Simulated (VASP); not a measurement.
A run of VASP 6.6.1 is set up as follows.

Contents of INCAR:

```
SYSTEM = ZnF2
PREC     = Accurate       ! precision mode
ENCUT    = 600            ! plane-wave cutoff, eV
EDIFF    = 1E-6           ! SCF threshold, eV
ISMEAR   = 0              ! smearing method
SIGMA    = 0.05           ! smearing width, eV
LREAL    = .False.        ! projectors in reciprocal space
LASPH    = .True.         ! aspherical terms in the spheres
NELM     = 120            ! most SCF steps
ALGO     = Normal         ! electronic algorithm
ISIF     = 2              ! what is computed and relaxed
LWAVE    = .False.        ! write WAVECAR
LCHARG   = .False.        ! write CHGCAR
GGA      = PE             ! functional
NBANDS   = 35             ! bands
GGA_COMPAT= .False.
```

File KPOINTS:

```
regular mesh
0
Gamma
  6 6 10
  0 0 0
```

Contents of POSCAR:

```
ZnF2
1.0
    4.8415202904      0.0000000000      0.0000000000
    0.0000000000      4.8415202904      0.0000000000
    0.0000000000      0.0000000000      3.1837946071
Zn F
2 4
Direct
    0.0000000000      0.0000000000      0.0000000000
    0.5000000000      0.5000000000      0.5000000000
    0.3055782590      0.3055782590      0.0000000000
    0.1944217410      0.8055782590      0.5000000000
    0.6944217410      0.6944217410      0.0000000000
    0.8055782590      0.1944217410      0.5000000000
```

Potentials or basis: VASP PAW PBE potentials, release 64 (Zn, F).

Command:

```bash
$ cat potpaw_PBE.64/Zn/POTCAR potpaw_PBE.64/F/POTCAR > POTCAR
$ mpirun -np 1 vasp_std > vasp.out
```

(1) Estimate the band gap on the k mesh.

(2) Estimate the largest force.

(3) Estimate the pressure.

Results:

(1) 3.44 eV (least direct gap 3.47 eV).

(2) 0.030 eV/Å.

(3) -1.4 GPa.

Run time: the PBE single point behind this (6 atoms in its input) needed 91 s on one MPI rank of AMD EPYC 9R45 (Zen 5). The host was shared, so the time is rough.
